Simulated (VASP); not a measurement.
Set up this calculation in VASP 6.6.1, as the native input.

```yaml
Task: single point
Functional: PBEsol
Potentials_or_basis: VASP PAW PBE potentials, release 64 (Ta_pv, Te)
Cutoff: 500 eV
k_mesh: 5 × 5 × 5
Occupations: methfessel-paxton, width 0.025 eV
Spin: no spin polarisation
Hubbard_terms: Ta d U = 8.0 eV
Dipole_correction: no
Further_INCAR_settings: ALGO = Normal; EDIFF = 1e-06; NBANDS = 16
```

The structure of TaTe lies in POSCAR:

```
TaTe
1.0
    3.6169455900      0.0000000000      0.0000000000
    0.0000000000      3.6169455900      0.0000000000
    0.0000000000      0.0000000000      3.6169455900
Ta Te
1 1
Direct
   -0.0055980000      0.0032170000     -0.0009000000
    0.5081290000      0.5077520000      0.4998350000
```

These files were run (other wordings do the same):

INCAR

```
ALGO = Normal ; EDIFF = 1E-6
ENCUT = 500 ; GGA = PS
GGA_COMPAT = F ; ISIF = 2
ISMEAR = 1 ; LASPH = T
LCHARG = F ; LDAU = T
LDAUJ = 0 0 ; LDAUL = 2 -1
LDAUPRINT = 1 ; LDAUTYPE = 2
LDAUU = 8 0 ; LMAXMIX = 4
LREAL = F ; LWAVE = F
NBANDS = 16 ; NELM = 200
PREC = Accurate ; SIGMA = 0.025
```

KPOINTS

```
k-points
0
Gamma
  5 5 5
```

Potentials or basis: VASP PAW PBE potentials, release 64 (Ta_pv, Te).

Command:

```bash
$ cat potpaw_PBE.64/Ta_pv/POTCAR potpaw_PBE.64/Te/POTCAR > POTCAR
$ mpirun -np 1 vasp_std > vasp.out
```

Results of the run:

- Pressure: -12.5 GPa
- Largest force: 0.097 eV/Å

Caveat: the PAW data sets were made with another functional, which shifts forces and pressure a little; U without spin polarisation on a metal has little footing; the U is typed as a test and isn't derived for this compound.

Run time: 29 s on 1 thread of Intel(R) Xeon(R) 6975P-C (Granite Rapids), with other jobs on the host, peak memory 0.18 GiB.
